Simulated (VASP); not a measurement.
Wanted: the native input for a VASP 6.6.1 run.

```yaml
Task: single point
Functional: PBE
Dispersion: D3(BJ)
Potentials_or_basis: VASP PAW PBE potentials, release 64 (In_d, P)
Cutoff: 400 eV
k_mesh: 9 × 9 × 1
Occupations: gaussian, width 0.02 eV
Spin: no spin polarisation
Dipole_correction: yes
Further_INCAR_settings: ALGO = Normal; EDIFF = 1e-06; NBANDS = 16; NELMDL = -8
```

The structure of InP lies in POSCAR:

```
InP
1.0
    4.0750000000      0.0000000000      0.0000000000
   -2.0375000000      3.5290535204      0.0000000000
    0.0000000000      0.0000000000     28.0000000000
In P
1 1
Direct
    0.3333333333      0.6666666667      0.5025535714
    0.6666666667      0.3333333333      0.4974464286
```

One way to write it, as run:

INCAR

```
ALGO = Normal
DIPOL = 0.5 0.5 0.500
EDIFF = 1E-6
ENCUT = 400
GGA = PE
GGA_COMPAT = F
IDIPOL = 3
ISIF = 2
ISMEAR = 0
IVDW = 12
LASPH = T
LCHARG = T
LDIPOL = T
LELF = T
LREAL = F
LVACPOTAV = T
LVHAR = T
LWAVE = F
NBANDS = 16
NELM = 120
NELMDL = -8
PREC = Accurate
SIGMA = 0.02
```

KPOINTS

```
k-points
0
Gamma
  9 9 1
```

Potentials or basis: VASP PAW PBE potentials, release 64 (In_d, P).

The run is started by

```bash
$ cat potpaw_PBE.64/In_d/POTCAR potpaw_PBE.64/P/POTCAR > POTCAR
$ mpirun -np 1 vasp_std > vasp.out
```

It gave:

```yaml
Largest_force: 0.203 eV/Å
Band_gap_on_the_k_mesh: 1.36 eV (least direct gap 1.69 eV)
Dispersion_energy_per_atom: -0.140 eV
```

Caveat: spin-orbit coupling is left out, which moves the levels of the heavy elements.

Run time: 120 s on 1 thread of Intel(R) Xeon(R) Processor (Emerald Rapids), on a shared host, peak memory 0.41 GiB.
